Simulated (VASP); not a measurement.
# ZnCd2S3 in VASP: notebook

Runs on ZnCd2S3. Level: PBE. Tasks: single point.

Program: VASP 6.6.1. These are calculated values, not measurements. Logs are shortened: lines on timing, memory, paths and dates and some standing lists are left out, and cuts for length are marked.

**1. The cell of the first run**

The structure is hexagonal, space group P6_3mc (No. 186). The conventional cell has a = 4.067 Å, b = 4.067 Å, c = 20.125 Å, α = 90.00°, β = 90.00°, γ = 120.00°. Within 3.1 Å of Zn (site symmetry 3m) lie 4 S at 2.35 to 2.45 Å. Cd (site symmetry 3m) has 4 S at 2.53 to 2.55 Å within 3.3 Å. Within 3.3 Å of Cd (site symmetry 3m) lie 4 S at 2.54 to 2.56 Å. S (site symmetry 3m) has 1 Zn at 2.35 Å and 3 Cd at 2.53 Å within 3.1 Å. Within 3.3 Å of S (site symmetry 3m) lie 4 Cd at 2.54 to 2.55 Å. Within 3.2 Å of S (site symmetry 3m) lie 3 Zn at 2.45 Å and 1 Cd at 2.56 Å.

**2. Single point, PBE**

INCAR reads:

```
  PREC = Accurate
  ENCUT = 520
  EDIFF = 1E-7
  ISMEAR = 0
  SIGMA = 0.1
  LREAL = F
  LASPH = T
  NELM = 80
  ALGO = Normal
  ISIF = 2
  LWAVE = F
  LCHARG = F
  GGA = PE
  NBANDS = 66
```

KPOINTS reads:

```
Automatic mesh
0
Gamma
  6 6 1
```

POSCAR reads:

```
ZnCd2S3
1.0
    4.0674219000      0.0000000000      0.0000000000
   -2.0337109000      3.5224907000      0.0000000000
    0.0000000000      0.0000000000     20.1248379000
Zn Cd S
2 4 6
Direct
    0.0000000000      0.0000000000      0.9999830000
    0.0000000000      0.0000000000      0.4999830000
    0.3333333000      0.6666667000      0.1638480000
    0.6666667000      0.3333333000      0.6638480000
    0.6666667000      0.3333333000      0.3382290000
    0.3333333000      0.6666667000      0.8382290000
    0.0000000000      0.0000000000      0.1169010000
    0.0000000000      0.0000000000      0.6169010000
    0.3333333000      0.6666667000      0.2905770000
    0.6666667000      0.3333333000      0.7905770000
    0.6666667000      0.3333333000      0.4654620000
    0.3333333000      0.6666667000      0.9654620000
```

Potentials or basis: VASP PAW PBE potentials, release 64 (Zn, Cd, S).

The run is started by

```bash
> cat potpaw_PBE.64/Zn/POTCAR potpaw_PBE.64/Cd/POTCAR potpaw_PBE.64/S/POTCAR > POTCAR
> mpirun -np 1 vasp_std > vasp.out
```

OUTCAR:

```text
PREC = Accurate
   ENCUT = 520
   EDIFF = 1E-7
   ISMEAR = 0
   LREAL = F
   LASPH = T
   NELM = 80
   ISIF = 2
   GGA = PE

 ion  position               nearest neighbor table
   1  0.000  0.000  1.000-   7 2.35  12 2.45  12 2.45  12 2.45
   2  0.000  0.000  0.500-   8 2.35  11 2.45  11 2.45  11 2.45
   3  0.333  0.667  0.164-   7 2.53   7 2.53   7 2.53   9 2.55
   4  0.667  0.333  0.664-   8 2.53   8 2.53   8 2.53  10 2.55
   5  0.667  0.333  0.338-   9 2.54   9 2.54   9 2.54  11 2.56
   6  0.333  0.667  0.838-  10 2.54  10 2.54  10 2.54  12 2.56
   7  0.000  0.000  0.117-   1 2.35   3 2.53   3 2.53   3 2.53
   8  0.000  0.000  0.617-   2 2.35   4 2.53   4 2.53   4 2.53
   9  0.333  0.667  0.291-   5 2.54   5 2.54   5 2.54   3 2.55
  10  0.667  0.333  0.791-   6 2.54   6 2.54   6 2.54   4 2.55
  11  0.667  0.333  0.465-   2 2.45   2 2.45   2 2.45   5 2.56
  12  0.333  0.667  0.965-   1 2.45   1 2.45   1 2.45   6 2.56

  LATTYP: Found a hexagonal cell.
 ALAT       =     4.0674219000
 C/A-ratio  =     4.9478117576

  Lattice vectors:

 A1 = (   4.0674219000,   0.0000000000,   0.0000000000)
 A2 = (  -2.0337109000,   3.5224907000,   0.0000000000)
 A3 = (   0.0000000000,   0.0000000000,  20.1248379000)

Analysis of symmetry for initial positions (statically):
=====================================================================
 Subroutine PRICEL returns:
 Original cell was already a primitive cell.

 Routine SETGRP: Setting up the symmetry group for a
 hexagonal supercell.

 Subroutine GETGRP returns: Found 12 space group operations
 (whereof  6 operations were pure point group operations)
 out of a pool of 24 trial point group operations.

The static configuration has the point symmetry C_3v.
 The point group associated with its full space group is C_6v.

Analysis of symmetry for dynamics (positions and initial velocities):
=====================================================================
 Subroutine PRICEL returns:
 Original cell was already a primitive cell.

 Routine SETGRP: Setting up the symmetry group for a
 hexagonal supercell.

 Subroutine GETGRP returns: Found 12 space group operations
 (whereof  6 operations were pure point group operations)
 out of a pool of 24 trial point group operations.

The dynamic configuration has the point symmetry C_3v.
 The point group associated with its full space group is C_6v.

 Subroutine INISYM returns: Found 12 space group operations
 (whereof  6 operations are pure point group operations),
 and found     1 'primitive' translations

----------------------------------------------------------------------------------------

                                     Primitive cell

  volume of cell :     288.3377

  direct lattice vectors                    reciprocal lattice vectors
     4.067421900  0.000000000  0.000000000     0.245855981  0.141945013  0.000000000
    -2.033710900  3.522490700  0.000000000     0.000000000  0.283890033  0.000000000
     0.000000000  0.000000000 20.124837900     0.000000000  0.000000000  0.049689841

  length of vectors
     4.067421900  4.067421881 20.124837900     0.283890031  0.283890033  0.049689841

  position of ions in fractional coordinates (direct lattice)
     0.000000000  0.000000000  0.999983000
     0.000000000  0.000000000  0.499983000
     0.333333300  0.666666700  0.163848000
     0.666666700  0.333333300  0.663848000
     0.666666700  0.333333300  0.338229000
     0.333333300  0.666666700  0.838229000
     0.000000000  0.000000000  0.116901000
     0.000000000  0.000000000  0.616901000
     0.333333300  0.666666700  0.290577000
     0.666666700  0.333333300  0.790577000
     0.666666700  0.333333300  0.465462000
     0.333333300  0.666666700  0.965462000

  ion indices of the primitive-cell ions
   primitive index   ion index
                 1           1
                 2           2
                 3           3
                 4           4
                 5           5
                 6           6
                 7           7
                 8           8
                 9           9
                10          10
                11          11
                12          12

----------------------------------------------------------------------------------------

 KPOINTS: Automatic mesh

Automatic generation of k-mesh.
 Grid dimensions read from file:
 generate k-points for:    6    6    1

 Generating k-lattice:

  Cartesian coordinates                     Fractional coordinates (reciprocal lattice)
     0.040975997  0.023657502  0.000000000     0.166666667  0.000000000  0.000000000
     0.000000000  0.047315005  0.000000000     0.000000000  0.166666667  0.000000000
     0.000000000  0.000000000  0.049689841     0.000000000  0.000000000  1.000000000

  Length of vectors
     0.047315005  0.047315005  0.049689841

  Shift w.r.t. Gamma in fractional coordinates (k-lattice)
     0.000000000  0.000000000  0.000000000

 Subroutine IBZKPT returns following result:
 ===========================================

 Found      7 irreducible k-points:

 Following reciprocal coordinates:
            Coordinates               Weight
  0.000000  0.000000  0.000000      1.000000
  0.166667  0.000000  0.000000      6.000000
  0.333333 -0.000000  0.000000      6.000000
  0.500000  0.000000  0.000000      3.000000
  0.166667  0.166667  0.000000      6.000000
  0.333333  0.166667  0.000000     12.000000
  0.333333  0.333333  0.000000      2.000000
   k-points           NKPTS =      7   k-points in BZ     NKDIM =      7   number of bands    NBANDS=     66
   number of dos      NEDOS =    301   number of ions     NIONS =     12
   total plane-waves  NPLWV = 135000
   dimension x,y,z NGX =    30 NGY =   30 NGZ =  150
   dimension x,y,z NGXF=    60 NGYF=   60 NGZF=  300
   ions per type =               2   4   6
   NGX,Y,Z   is equivalent  to a cutoff of  12.26, 12.26, 12.39 a.u.
   NGXF,Y,Z  is equivalent  to a cutoff of  24.52, 24.52, 24.78 a.u.
 SYSTEM =  unknown system
   PREC   = accura    normal or accurate (medium, high low for compatibility)
   ISTART =      0    job   : 0-new  1-cont  2-samecut
   ICHARG =      2    charge: 1-file 2-atom 10-const
   ISPIN  =      1    spin polarized calculation?
   LNONCOLLINEAR =      F non collinear calculations
   LSORBIT =      F    spin-orbit coupling
   LASPH  =      T    aspherical Exc in radial PAW
   ENCUT  =  520.0 eV  38.22 Ry    6.18 a.u.   7.56  7.56 37.42*2*pi/ulx,y,z
   NELM   =     80;   NELMIN=  2; NELMDL= -5     # of ELM steps
   EDIFF  = 0.1E-06   stopping-criterion for ELM
   LREAL  =      F    real-space projection
   EDIFFG = 0.1E-05   stopping-criterion for IOM
   NSW    =      0    number of steps for IOM
   IBRION =     -1    ionic relax: 0-MD 1-quasi-New 2-CG
   NFREE  =      0    steps in history (QN), initial steepest desc. (CG)
   ISIF   =      2    stress and relaxation
   ISYM   =      2    0-nonsym 1-usesym 2-fastsym
   POTIM  = 0.5000    time-step for ionic-motion
   TEBEG  =    0.0;   TEEND  =   0.0 temperature during run
   PSTRESS=    0.0 pullay stress
   NELECT =     108.0000    total number of electrons
   NUPDOWN=      -1.0000    fix difference up-down
   EMIN   =  10.00;   EMAX   =-10.00  energy-range for DOS
   EFERMI =   0.00;   METHOD = LEGACY
   ISMEAR =     0;   SIGMA  =   0.10  broadening in eV -4-tet -1-fermi 0-gaus
   EFERMI_NEDOS =   21; number of points for ismear=-14 and -15
   IALGO  =     38    algorithm
   IMIX   =      4    mixing-type and parameters
     AMIX     =   0.40;   BMIX     =  1.00
     AMIX_MAG =   1.60;   BMIX_MAG =  1.00
  volume/ion in A,a.u.               =      24.03       162.15
  Fermi-wavevector in a.u.,A,eV,Ry     =   1.180091  2.230049 18.947683  1.392615
  Thomas-Fermi vector in A             =   2.316390
   LORBIT       =      0    0 simple, 1 ext, 2 COOP (PROOUT), +10 PAW based schemes
   GGA     = PE    functional components
   LHFCALC =     F    Hartree Fock is set to
   AEXX    =    0.0000 exact exchange contribution
   IVDW    =     0    specifies the selected vdW correction
   LEPSILON=     F    determine dielectric tensor
   LRPA    =     F    only Hartree local field effects (RPA)
 non-spin polarized calculation
 Gauss-broadening in eV      SIGMA  =   0.10
  energy-cutoff  :      520.00
  volume of cell :      288.34
 maximum number of plane-waves:      7807
   NGX = 15   NGY = 15   NGZ = 75

 number of electron     108.0000079 magnetization

 Free energy of the ion-electron system (eV)
  ---------------------------------------------------
  ext. energy  EPLUGINS =         0.00000000
  ---------------------------------------------------
  free energy    TOTEN  =       -37.93535045 eV

  energy without entropy =      -37.93535045  energy(sigma->0) =      -37.93535045

 E-fermi :   1.7391     XC(G=0):  -9.1132

 val. band max:        1.2764090590   @ k =   0.0000   0.0000   0.0000
 cond. band min:       2.4598297610   @ k =   0.0000   0.0000   0.0000
 fundamental gap:      1.1834207021
 Fermi energy:         1.7391083517

 k-point     1 :       0.0000    0.0000    0.0000
  band No.  band energies     occupation
      1     -11.1717      2.00000
      2     -11.1207      2.00000
      3     -10.9045      2.00000
      4     -10.7651      2.00000
      5     -10.6743      2.00000
      6     -10.5869      2.00000
[... 58 lines left out ...]
     65       7.5910      0.00000
     66       7.6137      0.00000

 k-point     2 :       0.1667    0.0000    0.0000
  band No.  band energies     occupation
      1     -11.0553      2.00000
      2     -11.0094      2.00000
      3     -10.8178      2.00000
      4     -10.6974      2.00000
      5     -10.6122      2.00000
      6     -10.5388      2.00000
[... 334 lines left out ...]
     65       7.2949      0.00000
     66       7.7311      0.00000

 k-point     7 :       0.3333    0.3333    0.0000
  band No.  band energies     occupation
      1     -10.5319      2.00000
      2     -10.5319      2.00000
      3     -10.4904      2.00000
      4     -10.4904      2.00000
      5     -10.4487      2.00000
      6     -10.4487      2.00000
[... 58 lines left out ...]
     65       7.8124      0.00000
     66       7.8127      0.00000

------------------------ aborting loop because EDIFF is reached ----------------------------------------

  FORCE on cell =-STRESS in cart. coord.  units (eV):
  Direction    XX          YY          ZZ          XY          YZ          ZX
  --------------------------------------------------------------------------------------
  -------------------------------------------------------------------------------------
  Total        0.5021411      0.5021411      0.4389047      0.0000000      0.0000000      0.0000000
  in kB        2.7901971      2.7901971      2.4388176      0.0000000      0.0000000      0.0000000
  external PRESSURE =       2.6730706 kB  Pullay stress =       0.0000000 kB

 VOLUME and BASIS-vectors are now :
 -----------------------------------------------------------------------------
  energy-cutoff  :      520.00
  volume of cell :      288.34
      direct lattice vectors                 reciprocal lattice vectors
     4.067421900  0.000000000  0.000000000     0.245855981  0.141945013  0.000000000
    -2.033710900  3.522490700  0.000000000     0.000000000  0.283890033  0.000000000
     0.000000000  0.000000000 20.124837900     0.000000000  0.000000000  0.049689841

 POSITION                                       TOTAL-FORCE (eV/Angst)
 -----------------------------------------------------------------------------------
      0.00000      0.00000     20.12450        -0.000000      0.000000     -0.001576
      0.00000      0.00000     10.06208         0.000000      0.000000     -0.001576
     -0.00000      2.34833      3.29741        -0.000000     -0.000000      0.011398
      2.03371      1.17416     13.35983         0.000000      0.000000      0.011398
      2.03371      1.17416      6.80680        -0.000000      0.000000      0.011969
     -0.00000      2.34833     16.86922        -0.000000      0.000000      0.011969
      0.00000      0.00000      2.35261        -0.000000      0.000000     -0.026771
      0.00000      0.00000     12.41503        -0.000000      0.000000     -0.026771
     -0.00000      2.34833      5.84782        -0.000000      0.000000     -0.010825
      2.03371      1.17416     15.91023         0.000000     -0.000000     -0.010825
      2.03371      1.17416      9.36735         0.000000     -0.000000      0.015806
     -0.00000      2.34833     19.42977        -0.000000     -0.000000      0.015806
 -----------------------------------------------------------------------------------
    total drift:                               -0.000001     -0.000002      0.000765

  FREE ENERGIE OF THE ION-ELECTRON SYSTEM (eV)
  ---------------------------------------------------
  free  energy   TOTEN  =       -37.9353504514 eV

  energy  without entropy=      -37.9353504514  energy(sigma->0) =      -37.93535045
```

Wall time 4.8 min (1 thread of Intel Xeon Platinum 8259CL at 2.50GHz (Skylake/Cascade Lake), shared host); peak memory 0.39 GiB.

What came out:

```
Free energy            : -37.9354 eV
Pressure               : 0.3 GPa
Largest force          : 0.027 eV/Å
Band gap on the k mesh : 1.18 eV
```

Forces on the atoms (eV/Å):
```
Zn   0.000  0.000 -0.002
Zn   0.000  0.000 -0.002
Cd   0.000  0.000  0.011
Cd   0.000  0.000  0.011
Cd   0.000  0.000  0.012
Cd   0.000  0.000  0.012
S    0.000  0.000 -0.027
S    0.000  0.000 -0.027
S    0.000  0.000 -0.011
S    0.000  0.000 -0.011
S    0.000  0.000  0.016
S    0.000  0.000  0.016
```

**3. Single point, PBE**

INCAR reads:

```
  ALGO = Normal
  EDIFF = 1E-6
  ENCUT = 520
  GGA = PE
  ISIF = 2
  ISMEAR = 0
  LASPH = T
  LCHARG = T
  LELF = T
  LREAL = F
  LVHAR = T
  LWAVE = F
  NBANDS = 66
  NELM = 80
  PREC = Accurate
  SIGMA = 0.1
```

KPOINTS reads:

```
k-points
0
Gamma
  6 6 1
```

POSCAR reads:

```
ZnCd2S3
1.0
    4.0674219039     -0.0000000289      0.0000000000
   -2.0337109269      3.5224907111      0.0000000000
    0.0000000000      0.0000000000     20.1248379000
Zn Cd S
2 4 6
Direct
    0.0000000000      0.0000000000      0.9999830000
    0.0000000000      0.0000000000      0.4999830000
    0.3333333333      0.6666666667      0.1638480000
    0.6666666667      0.3333333333      0.6638480000
    0.6666666667      0.3333333333      0.3382290000
    0.3333333333      0.6666666667      0.8382290000
    0.0000000000      0.0000000000      0.1169010000
    0.0000000000      0.0000000000      0.6169010000
    0.3333333333      0.6666666667      0.2905770000
    0.6666666667      0.3333333333      0.7905770000
    0.6666666667      0.3333333333      0.4654620000
    0.3333333333      0.6666666667      0.9654620000
```

Potentials or basis: VASP PAW PBE potentials, release 64 (Zn, Cd, S).

The run is started by

```bash
> cat potpaw_PBE.64/Zn/POTCAR potpaw_PBE.64/Cd/POTCAR potpaw_PBE.64/S/POTCAR > POTCAR
> mpirun -np 1 vasp_std > vasp.out
```

It took 5.1 min on 1 thread of Intel Xeon Platinum 8259CL at 2.50GHz (Skylake/Cascade Lake), shared host; peak memory 0.39 GiB.

The run converged. Its results:

```yaml
Free_energy: -37.9353 eV
Pressure: 0.3 GPa
Largest_force: 0.027 eV/Å
Band_gap_on_the_k_mesh: 1.18 eV
```

Forces in eV/Å, atoms in the order of the input:
```
Zn   0.000  0.000 -0.002
Zn   0.000  0.000 -0.002
Cd   0.000  0.000  0.011
Cd   0.000  0.000  0.011
Cd   0.000  0.000  0.012
Cd   0.000  0.000  0.012
S    0.000  0.000 -0.027
S    0.000  0.000 -0.027
S    0.000  0.000 -0.011
S    0.000  0.000 -0.011
S    0.000  0.000  0.016
S    0.000  0.000  0.016
```

Levels at points of the mesh, in eV from the valence-band top:
```csv
k point,band 51,band 52,band 53,band 54,band 55,band 56,band 57,band 58
"(0.00, 0.00, 0.00)",-0.12,-0.12,0.00,0.00,1.18,2.23,2.47,2.69
"(0.50, 0.00, 0.00)",-1.12,-1.03,-0.94,-0.71,3.12,3.24,3.32,3.83
```

**4. Single point, PBE**

INCAR reads:

```
SYSTEM = ZnCd2S3
PREC     = Accurate       ! precision mode
ENCUT    = 520            ! plane-wave cutoff, eV
EDIFF    = 1E-6           ! SCF threshold, eV
ISMEAR   = 0              ! smearing method
SIGMA    = 0.1            ! smearing width, eV
LREAL    = .FALSE.        ! projectors in reciprocal space
LASPH    = .TRUE.         ! aspherical terms in the spheres
NELM     = 80             ! most SCF steps
ALGO     = Normal         ! electronic algorithm
ISIF     = 2              ! what is computed and relaxed
LWAVE    = .FALSE.        ! write WAVECAR
LCHARG   = .FALSE.        ! write CHGCAR
GGA      = PE             ! functional
NBANDS   = 66             ! bands
```

KPOINTS reads:

```
Automatic mesh
0
G
  6 6 1
  0 0 0
```

POSCAR reads:

```
ZnCd2S3
1.0
    4.0686398760     -0.0012588024     -0.0004972831
   -2.0354152680      3.5230344111      0.0005435854
   -0.0025140876      0.0017051187     20.1291733175
Zn Cd S
2 4 6
Direct
   -0.0002916640      0.0006805841      0.9999827854
    0.0009945822     -0.0006125623      0.4999484384
    0.3328192140      0.6679203882      0.1639536552
    0.6665847659      0.3321576276      0.6639310297
    0.6658388386      0.3331424324      0.3382678646
    0.3342092289      0.6666137833      0.8382912057
   -0.0004238068      0.0011034458      0.1168073244
   -0.0000445945     -0.0008769773      0.6167898105
    0.3326678725      0.6664718503      0.2905336509
    0.6673092816      0.3333939244      0.7905065600
    0.6673862419      0.3326648499      0.4654873970
    0.3329500395      0.6673406539      0.9655002781
```

The run is started by

```bash
> cat potpaw_PBE.64/Zn/POTCAR potpaw_PBE.64/Cd/POTCAR potpaw_PBE.64/S/POTCAR > POTCAR
> mpirun -np 1 vasp_std > vasp.out
```

Run time: 12 min. Hardware: 1 thread of Intel Xeon Platinum 8259CL at 2.50GHz (Skylake/Cascade Lake), shared host; peak memory 0.53 GiB.

It converged, with:

```yaml
Free_energy: -37.9356 eV
Pressure: 0.2 GPa
Largest_force: 0.011 eV/Å
Band_gap_on_the_k_mesh: 1.18 eV
```

Forces on the atoms (eV/Å):
```
Zn   0.000 -0.001 -0.003
Zn  -0.004  0.000  0.000
Cd   0.001 -0.002 -0.011
Cd   0.002  0.003 -0.011
Cd   0.002  0.000  0.011
Cd  -0.002  0.000  0.006
S    0.002 -0.001 -0.007
S   -0.001 -0.001 -0.009
S    0.000  0.000  0.003
S    0.000  0.000  0.008
S    0.000  0.001  0.005
S    0.002  0.000  0.007
```

Levels at points of the mesh, in eV from the valence-band top:
| k point | band 50 | band 51 | band 52 | band 53 | band 54 | band 55 | band 56 | band 57 | band 58 | band 59 |
| --- | --- | --- | --- | --- | --- | --- | --- | --- | --- | --- |
| (0.00, 0.00, 0.00) | -0.17 | -0.12 | -0.12 | 0.00 | 0.00 | 1.18 | 2.23 | 2.46 | 2.69 | 3.06 |
| (0.50, 0.00, 0.00) | -1.28 | -1.12 | -1.04 | -0.93 | -0.71 | 3.11 | 3.23 | 3.32 | 3.82 | 3.94 |
| (0.00, 0.50, 0.00) | -1.27 | -1.12 | -1.04 | -0.93 | -0.71 | 3.11 | 3.23 | 3.32 | 3.82 | 3.93 |
| (0.50, 0.50, 0.00) | -1.27 | -1.12 | -1.03 | -0.93 | -0.71 | 3.12 | 3.23 | 3.32 | 3.83 | 3.94 |
